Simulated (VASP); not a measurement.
Wanted: the native input for a VASP 6.6.1 run.

* Task: single point
* Functional: PBE
* Potentials or basis: VASP PAW PBE potentials, release 64 (Pb_d, Se)
* Cutoff: 500 eV
* k mesh: 10 × 10 × 10
* Occupations: gaussian, width 0.01 eV
* Spin: no spin polarisation
* Dipole correction: no
* Further INCAR settings: ALGO = Normal; EDIFF = 1e-06; NBANDS = 17

The structure of PbSe lies in POSCAR:

```
PbSe
1.0
    0.0000000000      3.1699189573      3.1699189573
    3.1699189573      0.0000000000      3.1699189573
    3.1699189573      3.1699189573      0.0000000000
Pb Se
1 1
Direct
    0.0000000000      0.0000000000      0.0000000000
    0.5000000000      0.5000000000      0.5000000000
```

One way to write it, as run:

INCAR

```
PREC = Accurate ; ENCUT = 500
EDIFF = 1E-6 ; ISMEAR = 0
SIGMA = 0.01 ; LREAL = F
LASPH = T ; NELM = 120
ALGO = Normal ; ISIF = 2
LWAVE = F ; LCHARG = F
GGA = PE ; NBANDS = 17
GGA_COMPAT = F
```

KPOINTS

```
Automatic mesh
0
Gamma
  10 10 10
```

Potentials or basis: VASP PAW PBE potentials, release 64 (Pb_d, Se).

Launch:

```console
$ cat potpaw_PBE.64/Pb_d/POTCAR potpaw_PBE.64/Se/POTCAR > POTCAR
$ mpirun -np 1 vasp_std > vasp.out
```

It gave:

```json
{
  "Pressure": "-2.4 GPa",
  "Band gap on the k mesh": "0.59 eV"
}
```

Caveat: spin-orbit coupling is left out, which moves the levels of the heavy elements.

Wall time 31 s on 1 thread of Intel Xeon 8481C, on a shared host, peak memory 0.23 GiB.
